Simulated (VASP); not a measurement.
# Cr (P6_3/mmc) in VASP: single point with r2SCAN

Aim: the single point of Cr with r2SCAN.

Program: VASP 6.6.1. These are calculated values, not measurements. Logs are shortened: lines on timing, memory, paths and dates and some standing lists are left out, and cuts for length are marked.

**1. The cell of the first run**

The structure is hexagonal, space group P6_3/mmc (No. 194). The conventional cell has a = 2.460 Å, b = 2.460 Å, c = 4.462 Å, α = 90.00°, β = 90.00°, γ = 120.00°. Cr (site symmetry -6m2) has 12 Cr at 2.46 to 2.64 Å within 3.2 Å.

This isn't the form of Cr at room conditions, which is bcc.

**2. Single point, r2SCAN**

The input, POSCAR:

```
Cr
1.0
    2.4595917628      0.0000000000      0.0000000000
   -1.2297958814      2.1300689495      0.0000000000
    0.0000000000      0.0000000000      4.4620870028
Cr
2
Direct
    0.3333333333      0.6666666667      0.2500000000
    0.6666666667      0.3333333333      0.7500000000
```

The input, INCAR.step1:

```
SYSTEM = Cr
PREC = Accurate
ENCUT = 550
ISMEAR = -1
SIGMA = 0.1
LREAL = .FALSE.
LASPH = .TRUE.
NELM = 120
NBANDS = 19
GGA = PE
ALGO = Normal
EDIFF = 1E-5
LWAVE = .TRUE.
LCHARG = .FALSE.
GGA_COMPAT = .FALSE.
```

The input, INCAR.step2:

```
SYSTEM = Cr
PREC = Accurate
ENCUT = 550
EDIFF = 1E-6
ISMEAR = -1
SIGMA = 0.1
LREAL = .FALSE.
LASPH = .TRUE.
NELM = 120
ALGO = Normal
ISIF = 2
LWAVE = .FALSE.
LCHARG = .TRUE.
METAGGA = R2SCAN
LMIXTAU = .TRUE.
LELF = .TRUE.
LVHAR = .TRUE.
NBANDS = 19
ISTART = 1
GGA_COMPAT = .FALSE.
```

The input, KPOINTS:

```
Automatic mesh
0
G
  8 8 4
  0 0 0
```

Potentials or basis: VASP PAW PBE potentials, release 64 (Cr_pv).

Run with:

```bash
cat potpaw_PBE.64/Cr_pv/POTCAR > POTCAR
cp INCAR.step1 INCAR
mpirun -np 1 vasp_std > vasp.out
cp INCAR.step2 INCAR
mpirun -np 1 vasp_std > vasp.out
```

OUTCAR:

```text
SYSTEM = Cr
   PREC = Accurate
   ENCUT = 550
   EDIFF = 1E-6
   ISMEAR = -1
   LREAL = .FALSE.
   LASPH = .TRUE.
   NELM = 120
   ISIF = 2
   METAGGA = R2SCAN
   ISTART = 1

 ion  position               nearest neighbor table
   1  0.333  0.667  0.250-   2 2.64   2 2.64   2 2.64   2 2.64   2 2.64   2 2.64
   2  0.667  0.333  0.750-   1 2.64   1 2.64   1 2.64   1 2.64   1 2.64   1 2.64

  LATTYP: Found a hexagonal cell.
 ALAT       =     2.4595917628
 C/A-ratio  =     1.8141575648

  Lattice vectors:

 A1 = (   2.4595917628,   0.0000000000,   0.0000000000)
 A2 = (  -1.2297958814,   2.1300689495,   0.0000000000)
 A3 = (   0.0000000000,   0.0000000000,   4.4620870028)

Analysis of symmetry for initial positions (statically):
=====================================================================
 Subroutine PRICEL returns:
 Original cell was already a primitive cell.

 Routine SETGRP: Setting up the symmetry group for a
 hexagonal supercell.

 Subroutine GETGRP returns: Found 24 space group operations
 (whereof 12 operations were pure point group operations)
 out of a pool of 24 trial point group operations.

The static configuration has the point symmetry D_3d.
 The point group associated with its full space group is D_6h.

Analysis of symmetry for dynamics (positions and initial velocities):
=====================================================================
 Subroutine PRICEL returns:
 Original cell was already a primitive cell.

 Routine SETGRP: Setting up the symmetry group for a
 hexagonal supercell.

 Subroutine GETGRP returns: Found 24 space group operations
 (whereof 12 operations were pure point group operations)
 out of a pool of 24 trial point group operations.

The dynamic configuration has the point symmetry D_3d.
 The point group associated with its full space group is D_6h.

 Subroutine INISYM returns: Found 24 space group operations
 (whereof 12 operations are pure point group operations),
 and found     1 'primitive' translations

----------------------------------------------------------------------------------------

                                     Primitive cell

  volume of cell :      23.3773

  direct lattice vectors                    reciprocal lattice vectors
     2.459591763  0.000000000  0.000000000     0.406571536  0.234734186  0.000000000
    -1.229795881  2.130068950  0.000000000     0.000000000  0.469468371  0.000000000
     0.000000000  0.000000000  4.462087003     0.000000000  0.000000000  0.224110377

  length of vectors
     2.459591763  2.459591763  4.462087003     0.469468371  0.469468371  0.224110377

  position of ions in fractional coordinates (direct lattice)
     0.333333333  0.666666667  0.250000000
     0.666666667  0.333333333  0.750000000

  ion indices of the primitive-cell ions
   primitive index   ion index
                 1           1
                 2           2

----------------------------------------------------------------------------------------

 KPOINTS: Automatic mesh

Automatic generation of k-mesh.
 Grid dimensions read from file:
 generate k-points for:    8    8    4

 Generating k-lattice:

  Cartesian coordinates                     Fractional coordinates (reciprocal lattice)
     0.050821442  0.029341773  0.000000000     0.125000000  0.000000000  0.000000000
     0.000000000  0.058683546  0.000000000     0.000000000  0.125000000  0.000000000
     0.000000000  0.000000000  0.056027594     0.000000000  0.000000000  0.250000000

  Length of vectors
     0.058683546  0.058683546  0.056027594

  Shift w.r.t. Gamma in fractional coordinates (k-lattice)
     0.000000000  0.000000000  0.000000000

 Subroutine IBZKPT returns following result:
 ===========================================

 Found     30 irreducible k-points:

 Following reciprocal coordinates:
            Coordinates               Weight
  0.000000  0.000000  0.000000      1.000000
  0.125000  0.000000  0.000000      6.000000
  0.250000  0.000000  0.000000      6.000000
  0.375000  0.000000  0.000000      6.000000
  0.500000  0.000000  0.000000      3.000000
  0.125000  0.125000  0.000000      6.000000
[... 16 lines left out ...]
  0.250000  0.000000  0.500000      6.000000
  0.375000  0.000000  0.500000      6.000000
 [... further k-points ...]
   k-points           NKPTS =     30   k-points in BZ     NKDIM =     30   number of bands    NBANDS=     19
   number of dos      NEDOS =    301   number of ions     NIONS =      2
   total plane-waves  NPLWV =  14400
   dimension x,y,z NGX =    20 NGY =   20 NGZ =   36
   dimension x,y,z NGXF=    40 NGYF=   40 NGZF=   72
   ions per type =               2
   NGX,Y,Z   is equivalent  to a cutoff of  13.52, 13.52, 13.41 a.u.
   NGXF,Y,Z  is equivalent  to a cutoff of  27.04, 27.04, 26.83 a.u.
 SYSTEM =  Cr
   PREC   = accura    normal or accurate (medium, high low for compatibility)
   ISTART =      1    job   : 0-new  1-cont  2-samecut
   ICHARG =      0    charge: 1-file 2-atom 10-const
   ISPIN  =      1    spin polarized calculation?
   LNONCOLLINEAR =      F non collinear calculations
   LSORBIT =      F    spin-orbit coupling
   LASPH  =      T    aspherical Exc in radial PAW
   ENCUT  =  550.0 eV  40.42 Ry    6.36 a.u.   4.70  4.70  8.53*2*pi/ulx,y,z
   NELM   =    120;   NELMIN=  2; NELMDL=  0     # of ELM steps
   EDIFF  = 0.1E-05   stopping-criterion for ELM
   LREAL  =      F    real-space projection
   EDIFFG = 0.1E-04   stopping-criterion for IOM
   NSW    =      0    number of steps for IOM
   IBRION =     -1    ionic relax: 0-MD 1-quasi-New 2-CG
   NFREE  =      0    steps in history (QN), initial steepest desc. (CG)
   ISIF   =      2    stress and relaxation
   ISYM   =      2    0-nonsym 1-usesym 2-fastsym
   POTIM  = 0.5000    time-step for ionic-motion
   TEBEG  =    0.0;   TEEND  =   0.0 temperature during run
   PSTRESS=    0.0 pullay stress
   NELECT =      24.0000    total number of electrons
   NUPDOWN=      -1.0000    fix difference up-down
   EMIN   =  10.00;   EMAX   =-10.00  energy-range for DOS
   EFERMI =   0.00;   METHOD = LEGACY
   ISMEAR =    -1;   SIGMA  =   0.10  broadening in eV -4-tet -1-fermi 0-gaus
   EFERMI_NEDOS =   21; number of points for ismear=-14 and -15
   IALGO  =     38    algorithm
   IMIX   =      4    mixing-type and parameters
     AMIX     =   0.40;   BMIX     =  1.00
     AMIX_MAG =   1.60;   BMIX_MAG =  1.00
  volume/ion in A,a.u.               =      11.69        78.88
  Fermi-wavevector in a.u.,A,eV,Ry     =   1.651507  3.120895 37.109541  2.727474
  Thomas-Fermi vector in A             =   2.740274
   LORBIT       =      0    0 simple, 1 ext, 2 COOP (PROOUT), +10 PAW based schemes
   METAGGA = R2SCAN    functional components
   LHFCALC =     F    Hartree Fock is set to
   AEXX    =    0.0000 exact exchange contribution
   IVDW    =     0    specifies the selected vdW correction
   LEPSILON=     F    determine dielectric tensor
   LRPA    =     F    only Hartree local field effects (RPA)
 non-spin polarized calculation
  energy-cutoff  :      550.00
  volume of cell :       23.38
 maximum number of plane-waves:       696
 NGX is ok and might be reduce to    20

 number of electron      24.0000019 magnetization

 Free energy of the ion-electron system (eV)
  ---------------------------------------------------
  ext. energy  EPLUGINS =         0.00000000
  ---------------------------------------------------
  free energy    TOTEN  =       -28.72757818 eV

  energy without entropy =      -28.64159732  energy(sigma->0) =      -28.68458775

 E-fermi :  10.6872     XC(G=0): -14.8660

 val. band max:       10.6498006112   @ k =   0.1250   0.0000   0.2500
 cond. band min:      10.6944978189   @ k =   0.5000   0.0000   0.0000
 fundamental gap:      0.0446972077
 Fermi energy:        10.6871560381

 k-point     1 :       0.0000    0.0000    0.0000
  band No.  band energies     occupation
      1     -34.2925      2.00000
      2     -33.5781      2.00000
      3     -33.3778      2.00000
      4     -33.3778      2.00000
      5     -33.3142      2.00000
      6     -33.3142      2.00000
[... 11 lines left out ...]
     18      13.0984      0.00000
     19      14.0762      0.00000

 k-point     2 :       0.1250    0.0000    0.0000
  band No.  band energies     occupation
      1     -34.2458      2.00000
      2     -33.5809      2.00000
      3     -33.5229      2.00000
      4     -33.4609      2.00000
      5     -33.4158      2.00000
      6     -33.3411      2.00000
[... 11 lines left out ...]
     18      14.0747      0.00000
     19      14.4011      0.00000

 k-point     3 :       0.2500    0.0000    0.0000
  band No.  band energies     occupation
      1     -34.1239      2.00000
      2     -33.8723      2.00000
      3     -33.8011      2.00000
      4     -33.5962      2.00000
      5     -33.5042      2.00000
      6     -33.4082      2.00000
[... 11 lines left out ...]
     18      14.0702      0.00000
     19      14.1480      0.00000

 k-point     4 :       0.3750    0.0000    0.0000
  band No.  band energies     occupation
      1     -34.2175      2.00000
      2     -34.1264      2.00000
      3     -33.9769      2.00000
      4     -33.6359      2.00000
      5     -33.5898      2.00000
      6     -33.4765      2.00000
[... 11 lines left out ...]
     18      14.0718      0.00000
     19      14.1474      0.00000

 k-point     5 :       0.5000    0.0000    0.0000
  band No.  band energies     occupation
      1     -34.3585      2.00000
      2     -34.2578      2.00000
      3     -33.8954      2.00000
      4     -33.6727      2.00000
      5     -33.6246      2.00000
      6     -33.5050      2.00000
[... 11 lines left out ...]
     18      14.0830      0.00000
     19      14.8624      0.00000
[... 334 lines left out ...]
      2     -33.9415      2.00000
      3     -33.3461      2.00000
      4     -33.3461      2.00000
      5     -33.3461      2.00000
      6     -33.3461      2.00000
[... 11 lines left out ...]
     18      12.6879      0.00000
     19      14.1411      0.00000

 k-point    22 :       0.1250    0.0000    0.5000
  band No.  band energies     occupation
      1     -33.9303      2.00000
      2     -33.9303      2.00000
      3     -33.4797      2.00000
      4     -33.4797      2.00000
      5     -33.3785      2.00000
      6     -33.3785      2.00000
[... 11 lines left out ...]
     18      12.7246      0.00000
     19      14.1465      0.00000

 k-point    23 :       0.2500    0.0000    0.5000
  band No.  band energies     occupation
      1     -33.9786      2.00000
      2     -33.9786      2.00000
      3     -33.7199      2.00000
      4     -33.7199      2.00000
      5     -33.4563      2.00000
      6     -33.4563      2.00000
[... 11 lines left out ...]
     18      12.9054      0.00000
     19      14.1587      0.00000

 k-point    24 :       0.3750    0.0000    0.5000
  band No.  band energies     occupation
      1     -34.2323      2.00000
      2     -34.2323      2.00000
      3     -33.7449      2.00000
      4     -33.7449      2.00000
      5     -33.5333      2.00000
      6     -33.5333      2.00000
[... 11 lines left out ...]
     18      13.3937      0.00000
     19      14.1721      0.00000

 [... further k-points ...]
[... 5 lines left out ...]
  --------------------------------------------------------------------------------------
  -------------------------------------------------------------------------------------
  Total        0.0672748      0.0672748     -0.0753230     -0.0000000      0.0000000      0.0000000
  in kB        4.6107142      4.6107142     -5.1623011     -0.0000000      0.0000000      0.0000000
  external PRESSURE =       1.3530425 kB  Pullay stress =       0.0000000 kB

 VOLUME and BASIS-vectors are now :
 -----------------------------------------------------------------------------
  energy-cutoff  :      550.00
  volume of cell :       23.38
      direct lattice vectors                 reciprocal lattice vectors
     2.459591763  0.000000000  0.000000000     0.406571536  0.234734186  0.000000000
    -1.229795881  2.130068950  0.000000000     0.000000000  0.469468371  0.000000000
     0.000000000  0.000000000  4.462087003     0.000000000  0.000000000  0.224110377

 POSITION                                       TOTAL-FORCE (eV/Angst)
 -----------------------------------------------------------------------------------
     -0.00000      1.42005      1.11552        -0.000000      0.000000      0.000000
      1.22980      0.71002      3.34657         0.000000     -0.000000      0.000000
 -----------------------------------------------------------------------------------
    total drift:                               -0.000000      0.000000     -0.000000

  FREE ENERGIE OF THE ION-ELECTRON SYSTEM (eV)
  ---------------------------------------------------
  free  energy   TOTEN  =       -28.7275781793 eV

  energy  without entropy=      -28.6415973218  energy(sigma->0) =      -28.68458775
```

Run time: 69 s. Hardware: 1 thread of Intel Xeon 8481C, shared host; peak memory 0.15 GiB.

What came out:

```yaml
Free_energy: -28.7276 eV
Pressure: 0.1 GPa
Band_gap_on_the_k_mesh: zero (bands 12 and 13 overlap by 1.51 eV)
```

Caveat: the k points lie up to 0.37 Å⁻¹ apart, too coarse for converged energies and pressures of a metal; the PAW data sets were made with another functional, which shifts forces and pressure a little; the run has no spin polarisation.

The gap in the log of VASP goes by the Fermi energy; the results here count the filled bands.